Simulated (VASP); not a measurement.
Here is a VASP 6.6.1 calculation.

Contents of INCAR:

```
SYSTEM = In
PREC = Accurate ; ENCUT = 500
EDIFF = 1E-6 ; ISMEAR = -1
SIGMA = 0.05 ; LREAL = .FALSE.
LASPH = .TRUE. ; NELM = 120
ALGO = Normal ; ISIF = 2
LWAVE = .FALSE. ; LCHARG = .TRUE.
GGA = PS ; LELF = .TRUE.
LVHAR = .TRUE. ; NBANDS = 12
GGA_COMPAT = .FALSE.
```

KPOINTS

```
regular mesh
0
G
  8 8 8
  0 0 0
```

The input POSCAR:

```
In
1.0
   -1.8919378662      1.8919378662      1.8825252400
    1.8919378662     -1.8919378662      1.8825252400
    1.8731126138      1.8731126138     -1.8825252400
In
1
Direct
    0.0000000000      0.0000000000      0.0000000000
```

Potentials or basis: VASP PAW PBE potentials, release 64 (In_d).

Run with:

```bash
$ cat potpaw_PBE.64/In_d/POTCAR > POTCAR
$ mpirun -np 1 vasp_std > vasp.out
```

(1) Predict the band gap on the k mesh.

(2) What does it give for the pressure?

## Answers

(1) zero (an odd number of electrons rules out a gap without spin polarisation).

(2) -1.2 GPa.

Caveat: the PAW data sets were made with another functional, which shifts forces and pressure a little; spin-orbit coupling is left out, which moves the levels of the heavy elements.

Timing: the PBEsol single point behind this took 20 s on one MPI rank of Intel Xeon Platinum 8375C (Ice Lake). The host was shared with other jobs, which can slow a run.
